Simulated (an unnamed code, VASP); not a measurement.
One calculation of SbMo2, two programs

```
Sb Mo
1.0
     5.74731    0.00000    0.00000
     0.00000    5.74731    0.00000
     0.00000    0.00000    5.74731
Sb Mo
2 4
Cartesian
  0.0000 0.0000 0.0000
  2.8737 2.8737 2.8737
  1.4368 1.4368 1.4368
  1.4368 4.3105 4.3105
  4.3105 4.3105 1.4368
  4.3105 1.4368 4.3105
```

Alike in both runs: functional PBE; k mesh 8 × 8 × 8; occupations gaussian, width 0.1 eV; no spin polarisation.

The unnamed code relaxed the structure, and its values are those at the end. VASP's run is a single point on that final structure, the one shown.

|  | VASP | unnamed code |
| --- | --- | --- |
| version | VASP 6.6.1 | unnamed code |
| potentials or method | VASP PAW PBE potentials, release 64 (Sb, Mo_sv) | scalar-relativistic, plane waves, PAW |
| plane-wave cutoff (eV) | 500 | 420 |
| valence electrons in the cell | 66 | 86 |

The unnamed code gave:

- gap on the k mesh at the Fermi level (eV): none
- pressure (GPa): 0.0

Which values does VASP return?

gap on the k mesh at the Fermi level (eV): none; pressure (GPa): -0.1.

A gap of «none» marks a metal or a gap that the smearing closes. The functional is the same, so the differences come from potentials, cutoffs and numerics. VASP's potentials hold 66 valence electrons a cell and the unnamed code's 86, so a difference there can come from the potentials and not from the codes.

Neither program's run includes spin-orbit coupling.

Run times:

- unnamed code: 115 s of wall time on 1 thread of an AMD EPYC 7R43 (Zen 3), started by `dft run input.yaml --threads 1 --pin off --max-ram 2560MiB --backend cpu --events-out ev --progress --plain --runs-dir out`.

Each time is that of a single run on a shared host, so it is rough. The unnamed code's time covers its whole relaxation, of 4 steps. The unnamed code was a development build.
